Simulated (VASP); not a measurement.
# ZrS (Fm-3m) in VASP: single point with r2SCAN+D3(BJ)

Aim: the single point of ZrS with r2SCAN+D3(BJ).

Program: VASP 6.6.1. These are calculated values, not measurements. Logs are shortened: lines on timing, memory, paths and dates and some standing lists are left out, and cuts for length are marked.

### 1 The cell of the first run

Symmetry: Fm-3m, No. 225, cubic system. Conventional cell: a = 5.250 Å, b = 5.250 Å, c = 5.250 Å, α = 90.00°, β = 90.00°, γ = 90.00°. Within 3.5 Å of Zr (site symmetry m-3m) lie 6 S at 2.62 Å. Within 3.5 Å of S (site symmetry m-3m) lie 6 Zr at 2.62 Å.

### 2 Single point, r2SCAN+D3(BJ)

The input, POSCAR:

```
ZrS
1.0
    0.0000000000      2.6250000000      2.6250000000
    2.6250000000      0.0000000000      2.6250000000
    2.6250000000      2.6250000000      0.0000000000
Zr S
1 1
Direct
    0.0000000000      0.0000000000      0.0000000000
    0.5000000000      0.5000000000      0.5000000000
```

The input, INCAR.step1:

```
PREC = Accurate
ENCUT = 550
ISMEAR = -1
SIGMA = 0.3
LREAL = F
LASPH = T
NELM = 120
NBANDS = 16
GGA = PE
ALGO = Normal
EDIFF = 1E-5
LWAVE = T
LCHARG = F
GGA_COMPAT = F
```

The input, INCAR.step2:

```
PREC = Accurate
ENCUT = 550
EDIFF = 1E-6
ISMEAR = -1
SIGMA = 0.3
LREAL = F
LASPH = T
NELM = 120
ALGO = Normal
ISIF = 2
LWAVE = F
LCHARG = T
METAGGA = R2SCAN
LMIXTAU = T
IVDW = 12
VDW_S6 = 1.0
VDW_S8 = 0.78981345
VDW_A1 = 0.49484001
VDW_A2 = 5.73083694
LELF = T
LVHAR = T
NBANDS = 16
ISTART = 1
GGA_COMPAT = F
```

The input, KPOINTS:

```
regular mesh
0
Gamma
  9 9 9
```

Potentials or basis: VASP PAW PBE potentials, release 64 (Zr_sv, S).

Command:

```bash
cat potpaw_PBE.64/Zr_sv/POTCAR potpaw_PBE.64/S/POTCAR > POTCAR
cp INCAR.step1 INCAR
mpirun -np 1 vasp_std > vasp.out
cp INCAR.step2 INCAR
mpirun -np 1 vasp_std > vasp.out
```

OUTCAR:

```text
PREC = Accurate
   ENCUT = 550
   EDIFF = 1E-6
   ISMEAR = -1
   LREAL = F
   LASPH = T
   NELM = 120
   ISIF = 2
   METAGGA = R2SCAN
   IVDW = 12
   ISTART = 1
 IVDW          = 12

 ion  position               nearest neighbor table
   1  0.000  0.000  0.000-   2 2.62   2 2.62   2 2.62   2 2.62   2 2.62   2 2.62
   2  0.500  0.500  0.500-   1 2.62   1 2.62   1 2.62   1 2.62   1 2.62   1 2.62

  LATTYP: Found a face centered cubic cell.
 ALAT       =     5.2500000000

  Lattice vectors:

 A1 = (   0.0000000000,   2.6250000000,   2.6250000000)
 A2 = (   2.6250000000,   0.0000000000,   2.6250000000)
 A3 = (   2.6250000000,   2.6250000000,   0.0000000000)

Analysis of symmetry for initial positions (statically):
=====================================================================
 Subroutine PRICEL returns:
 Original cell was already a primitive cell.

 Routine SETGRP: Setting up the symmetry group for a
 face centered cubic supercell.

 Subroutine GETGRP returns: Found 48 space group operations
 (whereof 48 operations were pure point group operations)
 out of a pool of 48 trial point group operations.

The static configuration has the point symmetry O_h .

Analysis of symmetry for dynamics (positions and initial velocities):
=====================================================================
 Subroutine PRICEL returns:
 Original cell was already a primitive cell.

 Routine SETGRP: Setting up the symmetry group for a
 face centered cubic supercell.

 Subroutine GETGRP returns: Found 48 space group operations
 (whereof 48 operations were pure point group operations)
 out of a pool of 48 trial point group operations.

The dynamic configuration has the point symmetry O_h .

 Subroutine INISYM returns: Found 48 space group operations
 (whereof 48 operations are pure point group operations),
 and found     1 'primitive' translations

----------------------------------------------------------------------------------------

                                     Primitive cell

  volume of cell :      36.1758

  direct lattice vectors                    reciprocal lattice vectors
     0.000000000  2.625000000  2.625000000    -0.190476190  0.190476190  0.190476190
     2.625000000  0.000000000  2.625000000     0.190476190 -0.190476190  0.190476190
     2.625000000  2.625000000  0.000000000     0.190476190  0.190476190 -0.190476190

  length of vectors
     3.712310601  3.712310601  3.712310601     0.329914440  0.329914440  0.329914440

  position of ions in fractional coordinates (direct lattice)
     0.000000000  0.000000000  0.000000000
     0.500000000  0.500000000  0.500000000

  ion indices of the primitive-cell ions
   primitive index   ion index
                 1           1
                 2           2

----------------------------------------------------------------------------------------

 KPOINTS: regular mesh

Automatic generation of k-mesh.
 Grid dimensions read from file:
 generate k-points for:    9    9    9

 Generating k-lattice:

  Cartesian coordinates                     Fractional coordinates (reciprocal lattice)
    -0.021164021  0.021164021  0.021164021     0.111111111  0.000000000  0.000000000
     0.021164021 -0.021164021  0.021164021     0.000000000  0.111111111  0.000000000
     0.021164021  0.021164021 -0.021164021     0.000000000  0.000000000  0.111111111

  Length of vectors
     0.036657160  0.036657160  0.036657160

  Shift w.r.t. Gamma in fractional coordinates (k-lattice)
     0.000000000  0.000000000  0.000000000

 Subroutine IBZKPT returns following result:
 ===========================================

 Found     35 irreducible k-points:

 Following reciprocal coordinates:
            Coordinates               Weight
  0.000000  0.000000  0.000000      1.000000
  0.111111  0.000000  0.000000      8.000000
  0.222222  0.000000  0.000000      8.000000
  0.333333  0.000000  0.000000      8.000000
  0.444444  0.000000  0.000000      8.000000
  0.111111  0.111111  0.000000      6.000000
[... 16 lines left out ...]
 -0.333333  0.333333  0.000000     12.000000
  0.444444  0.444444  0.000000      6.000000
 [... further k-points ...]
   k-points           NKPTS =     35   k-points in BZ     NKDIM =     35   number of bands    NBANDS=     16
   number of dos      NEDOS =    301   number of ions     NIONS =      2
   total plane-waves  NPLWV =  21952
   dimension x,y,z NGX =    28 NGY =   28 NGZ =   28
   dimension x,y,z NGXF=    56 NGYF=   56 NGZF=   56
   ions per type =               1   1
   NGX,Y,Z   is equivalent  to a cutoff of  12.54, 12.54, 12.54 a.u.
   NGXF,Y,Z  is equivalent  to a cutoff of  25.08, 25.08, 25.08 a.u.
 SYSTEM =  unknown system
   PREC   = accura    normal or accurate (medium, high low for compatibility)
   ISTART =      1    job   : 0-new  1-cont  2-samecut
   ICHARG =      0    charge: 1-file 2-atom 10-const
   ISPIN  =      1    spin polarized calculation?
   LNONCOLLINEAR =      F non collinear calculations
   LSORBIT =      F    spin-orbit coupling
   LASPH  =      T    aspherical Exc in radial PAW
   ENCUT  =  550.0 eV  40.42 Ry    6.36 a.u.   7.10  7.10  7.10*2*pi/ulx,y,z
   NELM   =    120;   NELMIN=  2; NELMDL=  0     # of ELM steps
   EDIFF  = 0.1E-05   stopping-criterion for ELM
   LREAL  =      F    real-space projection
   EDIFFG = 0.1E-04   stopping-criterion for IOM
   NSW    =      0    number of steps for IOM
   IBRION =     -1    ionic relax: 0-MD 1-quasi-New 2-CG
   NFREE  =      0    steps in history (QN), initial steepest desc. (CG)
   ISIF   =      2    stress and relaxation
   ISYM   =      2    0-nonsym 1-usesym 2-fastsym
   POTIM  = 0.5000    time-step for ionic-motion
   TEBEG  =    0.0;   TEEND  =   0.0 temperature during run
   PSTRESS=    0.0 pullay stress
   NELECT =      18.0000    total number of electrons
   NUPDOWN=      -1.0000    fix difference up-down
   EMIN   =  10.00;   EMAX   =-10.00  energy-range for DOS
   EFERMI =   0.00;   METHOD = LEGACY
   ISMEAR =    -1;   SIGMA  =   0.30  broadening in eV -4-tet -1-fermi 0-gaus
   EFERMI_NEDOS =   21; number of points for ismear=-14 and -15
   IALGO  =     38    algorithm
   IMIX   =      4    mixing-type and parameters
     AMIX     =   0.40;   BMIX     =  1.00
     AMIX_MAG =   1.60;   BMIX_MAG =  1.00
  volume/ion in A,a.u.               =      18.09       122.06
  Fermi-wavevector in a.u.,A,eV,Ry     =   1.297258  2.451462 22.896950  1.682878
  Thomas-Fermi vector in A             =   2.428662
   LORBIT       =      0    0 simple, 1 ext, 2 COOP (PROOUT), +10 PAW based schemes
   METAGGA = R2SCAN    functional components
   LHFCALC =     F    Hartree Fock is set to
   AEXX    =    0.0000 exact exchange contribution
   IVDW    =    12    specifies the selected vdW correction
   LEPSILON=     F    determine dielectric tensor
   LRPA    =     F    only Hartree local field effects (RPA)
 non-spin polarized calculation
  energy-cutoff  :      550.00
  volume of cell :       36.18
 maximum number of plane-waves:      1070
   NGX = 15   NGY = 15   NGZ = 15

 number of electron      18.0000000 magnetization

 Free energy of the ion-electron system (eV)
  ---------------------------------------------------
  ext. energy  EPLUGINS =         0.00000000
  ---------------------------------------------------
  free energy    TOTEN  =       -34.07250816 eV

  energy without entropy =      -33.68336130  energy(sigma->0) =      -33.87793473

 E-fermi :  10.8800     XC(G=0): -11.9558

 val. band max:       10.8207267940   @ k =   0.4444   0.1111   0.0000
 cond. band min:      10.9335365309   @ k =  -0.4444   0.2222   0.1111
 fundamental gap:      0.1128097370
 Fermi energy:        10.8799999921

 k-point     1 :       0.0000    0.0000    0.0000
  band No.  band energies     occupation
      1     -40.8956      2.00000
      2     -18.1816      2.00000
      3     -18.1816      2.00000
      4     -18.1816      2.00000
      5      -5.8595      2.00000
      6       6.9484      2.00000
[... 8 lines left out ...]
     15      18.6328      0.00000
     16      23.4386      0.00000

 k-point     2 :       0.1111    0.0000    0.0000
  band No.  band energies     occupation
      1     -40.8924      2.00000
      2     -18.2255      2.00000
      3     -18.1852      2.00000
      4     -18.1852      2.00000
      5      -5.7012      2.00000
      6       6.1304      2.00000
[... 8 lines left out ...]
     15      19.1035      0.00000
     16      22.5908      0.00000

 k-point     3 :       0.2222    0.0000    0.0000
  band No.  band energies     occupation
      1     -40.8843      2.00000
      2     -18.3345      2.00000
      3     -18.1942      2.00000
      4     -18.1942      2.00000
      5      -5.2775      2.00000
      6       4.6617      2.00000
[... 8 lines left out ...]
     15      19.4086      0.00000
     16      21.1827      0.00000

 k-point     4 :       0.3333    0.0000    0.0000
  band No.  band energies     occupation
      1     -40.8750      2.00000
      2     -18.4545      2.00000
      3     -18.2043      2.00000
      4     -18.2043      2.00000
      5      -4.7400      2.00000
      6       3.3435      2.00000
[... 8 lines left out ...]
     15      19.1426      0.00000
     16      19.1426      0.00000
[... 324 lines left out ...]
 k-point    22 :      -0.4444    0.3333    0.0000
  band No.  band energies     occupation
      1     -40.8608      2.00000
      2     -18.4315      2.00000
      3     -18.3425      2.00000
      4     -18.2665      2.00000
      5      -4.7476      2.00000
      6       4.0262      2.00000
[... 8 lines left out ...]
     15      18.4535      0.00000
     16      20.3398      0.00000

 k-point    23 :      -0.3333    0.3333    0.0000
  band No.  band energies     occupation
      1     -40.8616      2.00000
      2     -18.4126      2.00000
      3     -18.3787      2.00000
      4     -18.2461      2.00000
      5      -4.5911      2.00000
      6       3.6038      2.00000
[... 8 lines left out ...]
     15      18.3432      0.00000
     16      19.3263      0.00000

 k-point    24 :       0.4444    0.4444    0.0000
  band No.  band energies     occupation
      1     -40.8607      2.00000
      2     -18.4516      2.00000
      3     -18.2886      2.00000
      4     -18.2886      2.00000
      5      -4.9906      2.00000
      6       4.0769      2.00000
[... 8 lines left out ...]
     15      20.0244      0.00000
     16      22.0750      0.00000

 [... further k-points ...]

------------------------ aborting loop because EDIFF is reached ----------------------------------------

 Edisp (eV)   -0.47303

 E8    (eV) :    -0.1697

  FORCE on cell =-STRESS in cart. coord.  units (eV):
  Direction    XX          YY          ZZ          XY          YZ          ZX
  --------------------------------------------------------------------------------------
  -------------------------------------------------------------------------------------
  Total      -0.65838    -0.65838    -0.65838     0.00000     0.00000     0.00000
  in kB     -29.15882   -29.15882   -29.15882     0.00000     0.00000     0.00000
  external pressure =      -29.16 kB  Pullay stress =        0.00 kB

 VOLUME and BASIS-vectors are now :
 -----------------------------------------------------------------------------
  energy-cutoff  :      550.00
  volume of cell :       36.18
      direct lattice vectors                 reciprocal lattice vectors
     0.000000000  2.625000000  2.625000000    -0.190476190  0.190476190  0.190476190
     2.625000000  0.000000000  2.625000000     0.190476190 -0.190476190  0.190476190
     2.625000000  2.625000000  0.000000000     0.190476190  0.190476190 -0.190476190

 POSITION                                       TOTAL-FORCE (eV/Angst)
 -----------------------------------------------------------------------------------
      0.00000      0.00000      0.00000         0.000000      0.000000     -0.000000
      2.62500      2.62500      2.62500        -0.000000     -0.000000      0.000000
 -----------------------------------------------------------------------------------
    total drift:                                0.000000      0.000000      0.000000

  FREE ENERGIE OF THE ION-ELECTRON SYSTEM (eV)
  ---------------------------------------------------
  free  energy   TOTEN  =       -34.5455397306 eV

  energy  without entropy=      -34.1563928711  energy(sigma->0) =      -34.35096630
```

It took 73 s on 1 thread of Intel Xeon 8481C, shared host; peak memory 0.19 GiB.

What came out:

```
Free energy                : -34.5455 eV
Pressure                   : -2.9 GPa
Band gap on the k mesh     : zero (bands 9 and 10 overlap by 2.65 eV)
Dispersion energy per atom : -0.237 eV
```

Caveat: so wide a smearing shifts energies and pressures; the PAW data sets were made with another functional, which shifts forces and pressure a little.

The gap in the log of VASP goes by the Fermi energy; the results here count the filled bands.